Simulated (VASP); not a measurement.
# BeB15P16 (a cell with a defect): single point with PBE

System: BeB15P16 (a cell with a defect).

```
B Be P
1.0
    -4.54810    4.54810   -4.54810
     4.54810    4.54810    4.54810
     4.54810   -4.54810   -4.54810
B Be P
15 1 16
Direct
  0.99850 0.99508 0.99866
  0.99849 0.24828 0.74556
  0.99587 0.49876 0.49965
  0.99580 0.74912 0.24915
  0.24890 0.99868 0.74909
  0.24896 0.24553 0.49962
  0.24894 0.74921 0.99609
  0.50214 0.00233 0.50231
  0.49943 0.24556 0.24917
  0.49937 0.49872 0.99606
  0.50205 0.75185 0.75284
  0.74894 0.99873 0.24912
  0.74532 0.24833 0.99868
  0.74905 0.49879 0.74916
  0.75249 0.75180 0.50227
  0.24894 0.49862 0.24920
  0.00088 0.99956 0.74996
  0.99780 0.24757 0.49712
  0.98973 0.49869 0.24912
  0.99785 0.74673 0.99810
  0.24895 0.99781 0.50027
  0.24892 0.23947 0.24914
  0.24892 0.49875 0.99002
  0.24883 0.74975 0.74823
  0.50008 0.99784 0.24916
  0.49686 0.24754 0.99798
  0.50012 0.49872 0.74835
  0.50810 0.75789 0.50845
  0.74979 0.99962 0.00109
  0.74986 0.25082 0.75001
  0.74808 0.49875 0.50025
  0.74805 0.74986 0.24916
```

```
Program                : VASP 6.6.1
Task                   : single point
Functional             : PBE
Potentials or basis    : VASP PAW PBE potentials, release 64 (B, Be, P)
Cutoff                 : 520 eV
k mesh                 : 1 × 1 × 1
Occupations            : fermi-dirac, width 0.01 eV
Spin                   : no spin polarisation
Dipole correction      : no
Charge                 : -1
Further INCAR settings : LREAL = Auto; ALGO = Normal; EDIFF = 1e-06; NBANDS = 86; NELECT = 128.0
```

| Item | Value |
| --- | --- |
| Largest force | 0.040 eV/Å |

Forces on the atoms (eV/Å):
```
B    0.003 -0.005  0.008
B   -0.001 -0.004  0.002
B   -0.005 -0.010  0.006
B    0.009  0.005  0.003
B    0.002 -0.003 -0.003
B    0.007  0.001  0.001
B    0.000  0.003  0.004
B    0.004 -0.003  0.006
B    0.002  0.002  0.003
B   -0.004  0.003 -0.004
B   -0.001 -0.005  0.002
B    0.001  0.002  0.000
B   -0.009 -0.004  0.003
B    0.006 -0.003  0.005
B    0.002  0.004  0.004
Be   0.005  0.007  0.005
P    0.008  0.023 -0.028
P   -0.017  0.014  0.014
P    0.023 -0.021  0.014
P   -0.021 -0.019 -0.008
P   -0.017 -0.019 -0.019
P   -0.023 -0.020 -0.026
P   -0.024  0.023  0.017
P   -0.006  0.030  0.013
P   -0.023 -0.011 -0.021
P    0.015 -0.017  0.016
P   -0.024  0.019  0.017
P    0.013  0.026 -0.017
P    0.023  0.009 -0.030
P    0.020  0.013 -0.013
P    0.016 -0.023  0.007
P    0.015 -0.015  0.021
```

Levels at points of the mesh, in eV from the Fermi level:
| k point | band 61 | band 62 | band 63 | band 64 | band 65 | band 66 | band 67 | band 68 |
| --- | --- | --- | --- | --- | --- | --- | --- | --- |
| (0.00, 0.00, 0.00) | -1.84 | -0.28 | -0.28 | -0.28 | 0.84 | 0.84 | 1.06 | 1.15 |

It took 71 s on 1 thread of Intel(R) Xeon(R) Processor (Emerald Rapids), on a shared host, peak memory 0.45 GiB.

Caveat: the k points lie up to 0.98 Å⁻¹ apart, too coarse for converged energies, forces and pressures; the cell carries a net charge on a neutralising background, which shifts energy and pressure; the cell is charged against a uniform background, so pressure and absolute levels hang on convention.
